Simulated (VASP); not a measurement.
Wanted: the native input for a VASP 6.6.1 run.

```yaml
Task: single point
Functional: PBE
Dispersion: D3(BJ)
Potentials_or_basis: VASP PAW PBE potentials, release 64 (C)
Cutoff: 520 eV
k_mesh: 18 × 18 × 18
Occupations: gaussian, width 0.03 eV
Spin: no spin polarisation
Dipole_correction: no
Further_INCAR_settings: ALGO = Normal; EDIFF = 1e-06; NBANDS = 16
```

The structure of C lies in POSCAR:

```
C
1.0
    1.2139528335      0.7008759952      7.0386793458
   -1.2139528335      0.7008759952      7.0386793458
    0.0000000000     -1.4017519905      7.0386793458
C
4
Direct
    0.0811523517      0.0811523517      0.0811523517
    0.9188476483      0.9188476483      0.9188476483
    0.2521616043      0.2521616043      0.2521616043
    0.7478383957      0.7478383957      0.7478383957
```

This cell differs from its parent crystal: strain -0.015 along x and y, +0.015 along z.

These files were run (other wordings do the same):

INCAR

```
PREC = Accurate
ENCUT = 520
EDIFF = 1E-6
ISMEAR = 0
SIGMA = 0.03
LREAL = F
LASPH = T
NELM = 60
ALGO = Normal
ISIF = 2
LWAVE = F
LCHARG = F
GGA = PE
IVDW = 12
NBANDS = 16
```

KPOINTS

```
Automatic mesh
0
Gamma
  18 18 18
```

Potentials or basis: VASP PAW PBE potentials, release 64 (C).

Launch:

```console
$ cat potpaw_PBE.64/C/POTCAR > POTCAR
$ mpirun -np 1 vasp_std > vasp.out
```

Results of the run:

| Property | Result |
| --- | --- |
| Pressure | 13.9 GPa |
| Dispersion energy per atom | -0.147 eV |

Caveat: the cell differs from its parent crystal (strain -0.015 along x and y, +0.015 along z); the stress differs along the axes, from -1 to 21 GPa.

Run time: 57 min on 1 thread of Intel Xeon 8259CL, on a shared host, peak memory 0.54 GiB.
